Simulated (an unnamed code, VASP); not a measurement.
# One calculation of HfH5, two programs

```
CELL_PARAMETERS angstrom
0.00000 2.56812 2.56812
2.56812 0.00000 2.56812
2.56812 2.56812 0.00000
ATOMIC_POSITIONS crystal
Hf 0.00000 0.00000 0.00000
H 0.37612 0.37612 0.87165
H 0.37612 0.87165 0.37612
H 0.87165 0.37612 0.37612
H 0.37612 0.37612 0.37612
H 0.75000 0.75000 0.75000
```

Change from the starting cell: species swapped into the ErCu5 type (F-43m, No. 216).

Alike in both runs: functional PBE; k mesh 12 × 12 × 12; occupations gaussian, width 0.1 eV; no spin polarisation.

The unnamed code relaxed the structure, and its values are those at the end. VASP's run is a single point on that final structure, the one shown.

|  | VASP | unnamed code |
| --- | --- | --- |
| version | VASP 6.6.1 | unnamed code |
| potentials or method | VASP PAW PBE potentials, release 64 (Hf_pv, H) | scalar-relativistic, plane waves, PAW |
| plane-wave cutoff (eV) | 520 | 420 |
| valence electrons in the cell | 15 | 31 |

|  | VASP | unnamed code | unnamed code less VASP |
| --- | --- | --- | --- |
| gap on the k mesh at the Fermi level (eV) | none | none | - |
| pressure (GPa) | -1.0 | 0.0 | +1.00 |

A gap of «none» marks a metal or a gap that the smearing closes. VASP's potentials hold 15 valence electrons a cell and the unnamed code's 31, so a difference there can come from the potentials and not from the codes.

Spin-orbit coupling is off throughout.

How long it took:

- unnamed code: 43 s of wall time on 1 thread of an Intel Xeon at 2.5 GHz (Skylake/Cascade Lake), started by `dft run input.yaml --threads 1 --pin off --max-ram 2560MiB --backend cpu --events-out ev --progress --plain --runs-dir out`.

Each run was timed once on a shared host, so it is rough. The unnamed code's time covers its whole relaxation, of 4 steps. The unnamed code was a development build.
